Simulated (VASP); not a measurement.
# Te (P1) in VASP: notebook, part 2 of 2

VASP 6.6.1.

### Step 3. Electric field gradients, LDA (equal xy, yz and zx shear strains of +2 %)

Input file INCAR:

```
PREC = Accurate ; ENCUT = 520
EDIFF = 1E-8 ; ISMEAR = -1
SIGMA = 0.08 ; LREAL = False
LASPH = True ; NELM = 60
ALGO = Normal ; ISIF = 2
LWAVE = False ; LCHARG = False
LEFG = True ; NBANDS = 16
```

Input file KPOINTS:

```
Automatic mesh
0
Gamma
  9 9 6
```

Input file POSCAR:

```
Te
1.0
    4.4579994587      0.0445799946      0.0445799946
   -2.1903923216      3.8384507840      0.0163174105
    0.0592500000      0.0592500000      5.9250000000
Te
3
Direct
    0.7450000000      0.0000000000      0.3333333333
    0.0000000000      0.7450000000      0.6666666667
    0.2550000000      0.2550000000      0.0000000000
```

Potentials or basis: VASP PAW LDA potentials, release 64 (Te).

On the command line:

```bash
$ cat potpaw_LDA.64/Te/POTCAR > POTCAR
$ mpirun -np 1 vasp_std > vasp.out
```

OUTCAR:

```text
PREC = Accurate
   ENCUT = 520
   EDIFF = 1E-8
   ISMEAR = -1
   LREAL = False
   LASPH = True
   NELM = 60
   ISIF = 2

 ion  position               nearest neighbor table
   1  0.745  0.000  0.333-   3 2.76   2 2.79   2 3.50   3 3.53   2 3.55   3 3.58
   2  0.000  0.745  0.667-   1 2.79   3 2.82   1 3.50   3 3.51   3 3.51   1 3.55
   3  0.255  0.255  0.000-   1 2.76   2 2.82   2 3.51   2 3.51   1 3.53   1 3.58

  LATTYP: Found a triclinic cell.
 ALAT       =     4.4970744545
 B/A-ratio  =     2.1433517765
 C/A-ratio  =     0.9914101448
 COS(alpha) =     0.0037458628
 COS(beta)  =     0.5129592076
 COS(gamma) =     0.6791166994

  Lattice vectors:

 A1 = (  -2.2676071371,  -3.8830307786,  -0.0608974051)
 A2 = (  -0.0179648155,  -7.6622315626,   5.8477851844)
 A3 = (  -4.4579994587,  -0.0445799946,  -0.0445799946)

Analysis of symmetry for initial positions (statically):
=====================================================================
 Subroutine PRICEL returns:
 Original cell was already a primitive cell.

 Routine SETGRP: Setting up the symmetry group for a
 triclinic supercell.

 Subroutine GETGRP returns: Found  1 space group operations
 (whereof  1 operations were pure point group operations)
 out of a pool of  2 trial point group operations.

The static configuration has the point symmetry C_1 .

Analysis of symmetry for dynamics (positions and initial velocities):
=====================================================================
 Subroutine PRICEL returns:
 Original cell was already a primitive cell.

[... 607 lines left out ...]
      5       1.5563      2.00000
      6       2.2209      2.00000
[... 8 lines left out ...]
     15      12.7764      0.00000
     16      13.4713      0.00000

 [... further k-points ...]

------------------------ aborting loop because EDIFF is reached ----------------------------------------

  FORCE on cell =-STRESS in cart. coord.  units (eV):
  Direction    XX          YY          ZZ          XY          YZ          ZX
  --------------------------------------------------------------------------------------
  -------------------------------------------------------------------------------------
  Total        0.0498157     -0.5088904      0.2279616      0.0624178     -0.6324166     -0.3800508
  in kB        0.7829011     -7.9977024      3.5826364      0.9809558     -9.9390365     -5.9728641
  external PRESSURE =      -1.2107216 kB  Pullay stress =       0.0000000 kB

 VOLUME and BASIS-vectors are now :
 -----------------------------------------------------------------------------
  energy-cutoff  :      520.00
  volume of cell :      101.95
      direct lattice vectors                 reciprocal lattice vectors
     4.457999459  0.044579995  0.044579995     0.223077772  0.127313086 -0.003503909
    -2.190392322  3.838450784  0.016317411    -0.002565039  0.259068950 -0.002565039
     0.059250000  0.059250000  5.925000000    -0.001671384 -0.001671384  0.168809799

 POSITION                                       TOTAL-FORCE (eV/Angst)
 -----------------------------------------------------------------------------------
      3.34096      0.05296      2.00821        -0.610398     -0.030207      0.106270
     -1.59234      2.89915      3.96216         0.277888     -0.364994      0.098574
      0.57824      0.99017      0.01553         0.332510      0.395201     -0.204844
 -----------------------------------------------------------------------------------
    total drift:                               -0.000029      0.000031     -0.000011

  FREE ENERGIE OF THE ION-ELECTRON SYSTEM (eV)
  ---------------------------------------------------
  free  energy   TOTEN  =       -11.2847130017 eV

  energy  without entropy=      -11.2822791451  energy(sigma->0) =      -11.28349607

 Electric field gradients (V/A^2)
---------------------------------------------------------------------
 ion       V_xx      V_yy      V_zz      V_xy      V_xz      V_yz
---------------------------------------------------------------------
   1     169.909  -400.313   230.404    12.318     7.608  -327.149
   2    -266.598    43.838   222.760  -248.914   314.990   190.137
   3    -260.550    30.030   230.520   255.962  -282.826   181.424
---------------------------------------------------------------------

 Electric field gradients after diagonalization (V/A^2)
 (convention: |V_zz| > |V_xx| > |V_yy|)
----------------------------------------------------------------------
 ion       V_xx      V_yy      V_zz     asymmetry (V_yy - V_xx)/ V_zz
----------------------------------------------------------------------
   1     369.467   170.174  -539.642       0.369
   2     393.069   181.303  -574.372       0.369
   3     375.191   178.204  -553.395       0.356
----------------------------------------------------------------------

           NMR quadrupolar parameters

 Cq : quadrupolar parameter    Cq=e*Q*V_zz/h
 eta: asymmetry parameters     (V_yy - V_xx)/ V_zz
 Q  : nuclear electric quadrupole moment in mb (millibarn)
----------------------------------------------------------------------
 ion       Cq(MHz)       eta       Q (mb)
----------------------------------------------------------------------
   1      -1.305       0.369       1.000
   2      -1.389       0.369       1.000
   3      -1.338       0.356       1.000
----------------------------------------------------------------------
```

OSZICAR:

```text
N       E                     dE             d eps       ncg     rms          rms(c)
DAV:   1     0.719733167799E+02    0.71973E+02   -0.64671E+03  7808   0.899E+02
DAV:   2    -0.646177633978E+01   -0.78435E+02   -0.74481E+02 10416   0.134E+02
DAV:   3    -0.112556525764E+02   -0.47939E+01   -0.47720E+01  9616   0.380E+01
DAV:   4    -0.113452561271E+02   -0.89604E-01   -0.89595E-01 12048   0.596E+00
DAV:   5    -0.113462743230E+02   -0.10182E-02   -0.10182E-02 10256   0.551E-01    0.126E+01
DAV:   6    -0.113017680364E+02    0.44506E-01   -0.23102E-02 10032   0.842E-01    0.802E+00
DAV:   7    -0.112859161024E+02    0.15852E-01   -0.50727E-02  8976   0.119E+00    0.363E-01
DAV:   8    -0.112846926355E+02    0.12235E-02   -0.92232E-03  8840   0.534E-01    0.166E-01
DAV:   9    -0.112847146326E+02   -0.21997E-04   -0.28372E-04 11336   0.106E-01    0.116E-01
DAV:  10    -0.112847182437E+02   -0.36110E-05   -0.27444E-05 10112   0.319E-02    0.239E-02
DAV:  11    -0.112847132354E+02    0.50083E-05   -0.11062E-05  9504   0.201E-02    0.590E-03
DAV:  12    -0.112847130424E+02    0.19292E-06   -0.15246E-06 10776   0.695E-03    0.341E-03
DAV:  13    -0.112847130284E+02    0.14000E-07   -0.13066E-07  9872   0.187E-03    0.154E-03
DAV:  14    -0.112847130008E+02    0.27590E-07   -0.74089E-08  9896   0.154E-03    0.498E-04
DAV:  15    -0.112847130017E+02   -0.90404E-09   -0.11367E-08  5288   0.569E-04
   1 F= -.11284713E+02 E0= -.11283496E+02  d E =-.243386E-02
```

stdout:

```text
POSCAR found type information on POSCAR Te
 POSCAR found :  1 types and       3 ions
 scaLAPACK will be used
 LDA part: xc-table for (Slater(with rela. corr.)+CA(PZ))
 , standard interpolation
 POSCAR, INCAR and KPOINTS ok, starting setup
 FFT: planning ... GRIDC
 FFT: planning ... GRID_SOFT
 FFT: planning ... GRID
 WAVECAR not read
 entering main loop
ion   1
     0.0000585    -0.0230442     1.1419360    -0.6732592    -0.0913563    -1.1714507
     0.0000806    -0.0230442     1.1419360    -0.6732592    -0.0913563    -1.1714507
     0.0001110    -0.0230442     1.1419360    -0.6732592    -0.0913563    -1.1714507
     0.0001528    -0.0230442     1.1419360    -0.6732592    -0.0913563    -1.1714507

     0.0000585   -11.2417691   299.0898829  -182.4451892    -7.0302946  -260.8186326
     0.0000806   -11.2403820   299.0540746  -182.4233424    -7.0295766  -260.7874622
     0.0001110   -11.2381814   298.9973261  -182.3887192    -7.0284436  -260.7380605
     0.0001528   -11.2347048   298.9077751  -182.3340814    -7.0266638  -260.6600975
[... 12 lines left out ...]
ion   3
     0.0000585    -1.0572416    -0.7976620    -0.6971055     0.9755140     0.6804520
     0.0000806    -1.0572416    -0.7976620    -0.6971055     0.9755140     0.6804520
     0.0001110    -1.0572416    -0.7976620    -0.6971055     0.9755140     0.6804520
     0.0001528    -1.0572416    -0.7976620    -0.6971055     0.9755140     0.6804520

     0.0000585  -234.1552305  -166.0456798  -182.5593721   258.5505624   132.9990108
     0.0000806  -234.1272857  -166.0260911  -182.5375548   258.5195985   132.9832665
     0.0001110  -234.0829977  -165.9950583  -182.5029799   258.4705267   132.9583198
     0.0001528  -234.0131071  -165.9461058  -182.4484211   258.3930890   132.9189608
```

Wall time 6.5 min (1 thread of Intel Xeon Platinum 8259CL at 2.50GHz (Skylake/Cascade Lake), shared host); peak memory 0.42 GiB.

Results:

* Free energy: -11.2847 eV
* Pressure: -0.1 GPa
* Largest force: 0.620 eV/Å
* Band gap on the k mesh: 0.08 eV
* Largest electric field gradient by atom: Te -539.6, -574.4, -553.4 V/Å²

Forces in eV/Å, atoms in the order of the input:
```
Te  -0.610 -0.030  0.106
Te   0.278 -0.365  0.099
Te   0.333  0.395 -0.205
```

Electric field gradients, principal values (V/Å²):
```tsv
atom	least	middle	greatest (by size)
1 Te	170.174	369.467	-539.642
2 Te	181.303	393.069	-574.372
3 Te	178.204	375.191	-553.395
```

Caveat: the cell differs from its parent crystal (equal xy, yz and zx shear strains of +2 %); the smearing spreads over this small gap; without QUAD_EFG the Cq values of the log hold for a quadrupole moment of 1 mb, not for the nuclei; spin-orbit coupling is left out, which moves the levels of the heavy elements.

### Step 4. Electric field gradients, LDA (equal xy, yz and zx shear strains of -1 %)

Input file INCAR:

```
SYSTEM = Te
PREC     = Accurate       ! precision mode
ENCUT    = 520            ! plane-wave cutoff, eV
EDIFF    = 1E-8           ! SCF threshold, eV
ISMEAR   = -1             ! smearing method
SIGMA    = 0.08           ! smearing width, eV
LREAL    = .False.        ! projectors in reciprocal space
LASPH    = .True.         ! aspherical terms in the spheres
NELM     = 80             ! most SCF steps
ALGO     = Normal         ! electronic algorithm
ISIF     = 2              ! what is computed and relaxed
LWAVE    = .False.        ! write WAVECAR
LCHARG   = .False.        ! write CHGCAR
GGA      = CA             ! functional
LEFG     = .True.       
NBANDS   = 16             ! bands
```

Input file KPOINTS:

```
Automatic mesh
0
Gamma
  9 9 6
  0 0 0
```

Input file POSCAR:

```
Te
1.0
    4.4579994587     -0.0222899973     -0.0222899973
   -2.2483034333      3.8718857800     -0.0081587053
   -0.0296250000     -0.0296250000      5.9250000000
Te
3
Direct
    0.7450000000      0.0000000000      0.3333333333
    0.0000000000      0.7450000000      0.6666666667
    0.2550000000      0.2550000000      0.0000000000
```

Potentials or basis: VASP PAW LDA potentials, release 64 (Te).

On the command line:

```bash
$ cat potpaw_LDA.64/Te/POTCAR > POTCAR
$ mpirun -np 1 vasp_std > vasp.out
```

OUTCAR:

```text
SYSTEM = Te
   PREC = Accurate
   ENCUT = 520
   EDIFF = 1E-8
   ISMEAR = -1
   LREAL = .False.
   LASPH = .True.
   NELM = 80
   ISIF = 2
   GGA = CA

 ion  position               nearest neighbor table
   1  0.745  0.000  0.333-   2 2.79   3 2.80   3 3.50   2 3.52   3 3.53   2 3.54
   2  0.000  0.745  0.667-   3 2.77   1 2.79   1 3.52   3 3.54   3 3.54   1 3.54
   3  0.255  0.255  0.000-   2 2.77   1 2.80   1 3.50   1 3.53   2 3.54   2 3.54

  LATTYP: Found a triclinic cell.
 ALAT       =     4.4388141816
 B/A-ratio  =     1.0043472705
 C/A-ratio  =     1.3348493271
 COS(alpha) =     0.0099745013
 COS(beta)  =     0.0136846555
 COS(gamma) =     0.4934979113

  Lattice vectors:

 A1 = (   2.2096960254,   3.8495957827,  -0.0304487026)
 A2 = (   4.4579994587,  -0.0222899973,  -0.0222899973)
 A3 = (   0.0296250000,   0.0296250000,  -5.9250000000)

Analysis of symmetry for initial positions (statically):
[... 657 lines left out ...]
    -0.029625000 -0.029625000  5.925000000     0.000848165  0.000848165  0.168784853

 POSITION                                       TOTAL-FORCE (eV/Angst)
 -----------------------------------------------------------------------------------
      3.31133     -0.02648      1.95839        -0.477680      0.014881     -0.047060
     -1.69474      2.86480      3.94392         0.251436     -0.498075     -0.054394
      0.56347      0.98165     -0.00776         0.226244      0.483194      0.101454
 -----------------------------------------------------------------------------------
    total drift:                               -0.000001     -0.000062      0.000007

  FREE ENERGIE OF THE ION-ELECTRON SYSTEM (eV)
  ---------------------------------------------------
  free  energy   TOTEN  =       -11.2917572392 eV

  energy  without entropy=      -11.2893967288  energy(sigma->0) =      -11.29057698

 Electric field gradients (V/A^2)
---------------------------------------------------------------------
 ion       V_xx      V_yy      V_zz      V_xy      V_xz      V_yz
---------------------------------------------------------------------
   1     180.586  -407.714   227.128    -6.424    -3.829  -352.069
   2    -256.058    25.087   230.970  -253.920   289.437   162.161
   3    -259.321    32.507   226.814   250.288  -305.043   167.017
---------------------------------------------------------------------

 Electric field gradients after diagonalization (V/A^2)
 (convention: |V_zz| > |V_xx| > |V_yy|)
----------------------------------------------------------------------
 ion       V_xx      V_yy      V_zz     asymmetry (V_yy - V_xx)/ V_zz
----------------------------------------------------------------------
   1     383.746   180.656  -564.402       0.360
   2     372.591   174.534  -547.126       0.362
   3     381.202   176.111  -557.313       0.368
----------------------------------------------------------------------

           NMR quadrupolar parameters

 Cq : quadrupolar parameter    Cq=e*Q*V_zz/h
 eta: asymmetry parameters     (V_yy - V_xx)/ V_zz
 Q  : nuclear electric quadrupole moment in mb (millibarn)
----------------------------------------------------------------------
 ion       Cq(MHz)       eta       Q (mb)
----------------------------------------------------------------------
   1      -1.365       0.360       1.000
   2      -1.323       0.362       1.000
   3      -1.348       0.368       1.000
----------------------------------------------------------------------
```

It took 5.8 min on 1 thread of Intel Xeon Platinum 8488C (Sapphire Rapids), shared host; peak memory 0.42 GiB.

What came out:

```yaml
Free_energy: -11.2918 eV
Pressure: -0.2 GPa
Largest_force: 0.561 eV/Å
Band_gap_on_the_k_mesh: 0.08 eV
Largest_electric_field_gradient_by_atom: Te -564.4, -547.1, -557.3 V/Å²
```

Forces in eV/Å, atoms in the order of the input:
```
Te  -0.478  0.015 -0.047
Te   0.251 -0.498 -0.054
Te   0.226  0.483  0.101
```

Stress tensor (GPa, compression positive):
```
-0.63 -0.04  0.27
-0.04 -0.16  0.51
 0.27  0.51  0.32
```

Electric field gradients, principal values (V/Å²):
| atom | least | middle | greatest (by size) |
| --- | --- | --- | --- |
| 1 Te | 180.656 | 383.746 | -564.402 |
| 2 Te | 174.534 | 372.591 | -547.126 |
| 3 Te | 176.111 | 381.202 | -557.313 |

Caveat: the cell differs from its parent crystal (equal xy, yz and zx shear strains of -1 %); the smearing spreads over this small gap; without QUAD_EFG the Cq values of the log hold for a quadrupole moment of 1 mb, not for the nuclei; spin-orbit coupling is left out, which moves the levels of the heavy elements.
